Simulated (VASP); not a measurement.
Crystal: NaFeN.

```
Na Fe N
1.0
     2.97385    0.00000    0.00000
    -1.48692    2.57543    0.00000
     0.00000    0.00000    9.73272
Na Fe N
2 2 2
Direct
  0.66667 0.33333 0.76081
  0.33333 0.66667 0.26081
  0.00000 0.00000 0.51824
  0.00000 0.00000 0.01824
  0.33333 0.66667 0.56559
  0.66667 0.33333 0.06559
```

Base run:

```yaml
Program: VASP 6.6.1
Functional: r2SCAN
Potentials_or_basis: VASP PAW PBE potentials, release 64 (Na_pv, Fe, N)
Cutoff: 520 eV
k_mesh: 12 × 12 × 4
Occupations: gaussian, width 0.01 eV
Spin: no spin polarisation
```

Its results: band gap on the k mesh 0.53 eV (least direct gap 0.92 eV); pressure 1.3 GPa; largest force 0.194 eV/Å.

The run is repeated on the same cell with these changes: functional from r2SCAN to PBE; occupations from gaussian, width 0.01 eV to fermi-dirac, width 0.02 eV. What comes out?

Band gap on the k mesh 0.33 eV (least direct gap 0.67 eV); pressure 4.9 GPa; largest force 0.291 eV/Å.

Caveats: the PAW data sets were made with another functional, which shifts forces and pressure a little (at least some runs); the cell stands under pressure (at least some runs).

A k mesh can miss the band edges.

Wall-clock times with 6 atoms in the input: PBE single point, 63 s; r2SCAN single point, 4.6 min. They ran on one MPI rank of AMD EPYC 9R45 (Zen 5). Launch command: `mpirun -np 1 vasp_std > vasp.out`. Each time covers all that its run computed. The hosts were shared with other jobs, which can slow a run.
